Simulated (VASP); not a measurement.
KF: single point with r2SCAN

The system is KF.

```
CELL_PARAMETERS angstrom
4.69625 0.00000 0.00000
-2.34812 3.88413 0.00000
0.00000 0.00000 5.27130
ATOMIC_POSITIONS crystal
K 0.32923 0.65846 0.93750
K 0.67077 0.34154 0.43750
F 0.33041 0.66081 0.43750
F 0.66959 0.33919 0.93750
```

This cell differs from its parent crystal: uniaxial x strain +4.7%.

| Quantity | Value |
| --- | --- |
| Program | VASP 6.6.1 |
| Task | single point |
| Functional | r2SCAN |
| Potentials or basis | VASP PAW PBE potentials, release 64 (K_sv, F) |
| Cutoff | 520 eV |
| k mesh | 6 × 6 × 6 |
| Occupations | gaussian, width 0.01 eV |
| Spin | no spin polarisation |
| Dipole correction | no |
| Further INCAR settings | ALGO = Normal; EDIFF = 1e-06; NBANDS = 24 |

* Pressure: -1.1 GPa
* Band gap on the k mesh: 5.80 eV

Stress tensor (GPa, compression positive):
```
-1.51  0.00  0.00
 0.00 -1.20  0.00
 0.00  0.00 -0.52
```

Levels at points of the mesh, in eV from the valence-band top:
```
           k point  band 14  band 15  band 16  band 17  band 18  band 19
(0.00, 0.00, 0.00)    -0.29    -0.16     0.00     5.80    10.57    10.99
(0.50, 0.00, 0.00)    -0.13    -0.13    -0.08     7.58     9.44     9.58
(0.00, 0.50, 0.00)    -0.13    -0.12    -0.08     7.69     9.33     9.81
(0.00, 0.00, 0.50)    -0.32    -0.32    -0.32     7.41     7.41    11.32
(0.50, 0.00, 0.50)    -0.30    -0.20    -0.20     8.38     8.38    11.08
(0.00, 0.50, 0.50)    -0.29    -0.20    -0.20     8.43     8.43    11.36
```

Run time: 5.7 min on 1 thread of Intel(R) Xeon(R) Platinum 8488C (Sapphire Rapids) (shared host), peak memory 0.29 GiB.

Caveat: the cell differs from its parent crystal (uniaxial x strain +4.7%); the structure was generated, so it needn't be the stable form of KF; the PAW data sets were made with another functional, which shifts forces and pressure a little. A k mesh can miss the band edges.
